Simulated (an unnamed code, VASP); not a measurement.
## Two plane-wave programs on GaN

The input POSCAR:

```
GaN
1.0
    3.1831500546      0.0000000000      0.0000000000
   -1.5915750273      2.7566888113      0.0000000000
    0.0000000000      0.0000000000      5.1836268250
Ga N
2 2
Direct
    0.3333333333      0.6666666667     -0.0008868441
    0.6666666667      0.3333333333      0.4991131559
    0.3333333333      0.6666666667      0.3758868441
    0.6666666667      0.3333333333      0.8758868441
```

INCAR.step1

```
PREC = Accurate ; ENCUT = 1460
ISMEAR = 0 ; SIGMA = 0.01
LREAL = False ; LASPH = True
NELM = 120 ; NBANDS = 26
GGA = PE ; ALGO = Normal
EDIFF = 1E-5 ; LWAVE = True
LCHARG = False ; GGA_COMPAT = False
```

The input INCAR.step2:

```
PREC = Accurate ; ENCUT = 1460
EDIFF = 1E-6 ; ISMEAR = 0
SIGMA = 0.01 ; LREAL = False
LASPH = True ; NELM = 120
ALGO = Normal ; ISIF = 2
LWAVE = False ; LCHARG = False
METAGGA = R2SCAN ; LMIXTAU = True
NBANDS = 26 ; ISTART = 1
GGA_COMPAT = False
```

KPOINTS

```
regular mesh
0
Gamma
  12 12 6
```

Input for the unnamed code:

```yaml
crystal:
  lattice:
    - [3.1831500546, 0.0, 0.0]
    - [-1.5915750273, 2.7566888113, 0.0]
    - [0.0, 0.0, 5.183626825]
  atoms:
    - { symbol: Ga, position: [0.3333333333, 0.6666666667, -0.0008868441] }
    - { symbol: Ga, position: [0.6666666667, 0.3333333333, 0.4991131559] }
    - { symbol: "N", position: [0.3333333333, 0.6666666667, 0.3758868441] }
    - { symbol: "N", position: [0.6666666667, 0.3333333333, 0.8758868441] }
kpoints:
  mp_grid: { grid: [12, 12, 6] }
  band_path:
    path:
      - [0.0, 0.0, 0.0]
      - [0.5, 0.0, 0.0]
      - [0.3333333333, 0.3333333333, 0.0]
      - [0.0, 0.0, 0.5]
      - [0.5, 0.0, 0.5]
      - [0.3333333333, 0.3333333333, 0.5]
    npoints: 1
hamiltonian:
  xc: r2scan
scf:
  occupations: { method: fixed }
  n_extra_bands: 5
output:
  forces: true
  stress: true
  eigenvalues: true
  write_density: true
  write_potential: true
  elf: true
  volumetric_format: npy
```

Alike in both runs: task single point; functional r2SCAN; k mesh 12 × 12 × 6; no spin polarisation.

```csv
,VASP,unnamed code
version,VASP 6.6.1,unnamed code
potentials or method,"VASP PAW PBE potentials, release 64 (Ga_d, N_h)","plane waves, PAW"
plane-wave cutoff (eV),1460,500
occupations,"gaussian, width 0.01 eV",fixed
valence electrons in the cell,36,36
```

```csv
,VASP,unnamed code,unnamed code less VASP
gap on the k mesh at the Fermi level (eV),2.34,2.35,+0.008
pressure (GPa),1.0,0.0,-1.01
```

VASP's potentials were made for PBE, not for r2SCAN.

Run times:

- unnamed code: 4.5 s of wall time on 2 threads (processor not recorded), started by `dft run input.yaml --threads 2 --pin off --max-ram 2211MiB --backend cpu --events-out ev --progress --plain --runs-dir out`.

Each time is that of a single run on a host shared with other jobs, which can slow it. A run may also have computed things that aren't shown. The unnamed code was a development build.
